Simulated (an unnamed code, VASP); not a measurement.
## One calculation of Al3B2As5, two programs

```
CELL_PARAMETERS angstrom
1.89288 1.09285 15.77151
-1.89288 1.09285 15.77151
0.00000 -2.18571 15.77151
ATOMIC_POSITIONS crystal
Al 0.99398 0.99398 0.99398
Al 0.39980 0.39980 0.39980
Al 0.80553 0.80553 0.80553
B 0.20356 0.20356 0.20356
B 0.59447 0.59447 0.59447
As 0.34777 0.34777 0.34777
As 0.75358 0.75358 0.75358
As 0.15932 0.15932 0.15932
As 0.55060 0.55060 0.55060
As 0.94138 0.94138 0.94138
```

Alike in both runs: functional PBE; k mesh 6 × 6 × 6; occupations gaussian, width 0.1 eV; no spin polarisation.

The unnamed code relaxed the structure, and its values are those at the end. VASP's run is a single point on that final structure, the one shown.

|  | VASP | unnamed code |
| --- | --- | --- |
| version | VASP 6.6.1 | unnamed code |
| potentials or method | VASP PAW PBE potentials, release 64 (Al, B, As) | scalar-relativistic, plane waves, PAW |
| plane-wave cutoff (eV) | 520 | 420 |
| valence electrons in the cell | 40 | 90 |

|  | VASP | unnamed code | unnamed code less VASP |
| --- | --- | --- | --- |
| gap on the k mesh at the Fermi level (eV) | 0.43 | 0.43 | +0.007 |
| least direct gap on the mesh (eV) | 0.44 | 0.45 | +0.007 |
| pressure (GPa) | 0.3 | 0.0 | -0.24 |
| rms of the force components (eV/Å) | 0.017 | 0.014 | -0.0035 |

The functional is the same, so the differences come from potentials, cutoffs and numerics. VASP's potentials hold 40 valence electrons a cell and the unnamed code's 90, so a difference there can come from the potentials and not from the codes.

Cost of the runs:

|  | unnamed code | VASP |
| --- | --- | --- |
| wall time | 151 s | not given |
| run on | 4 threads | 1 core |
| processor | AMD EPYC (Zen 3) | AMD EPYC 9R45 (Zen 5) |
| launch command | `dft run input.yaml --threads 4 --pin off --max-ram 8192MiB --backend cpu --events-out ev --progress --plain --runs-dir out` | `mpirun -np 1 vasp_std > vasp.out` |

Each run was timed once on a host shared with other jobs, which can slow it. The unnamed code's time covers its whole relaxation, of 6 steps. The unnamed code was a development build.
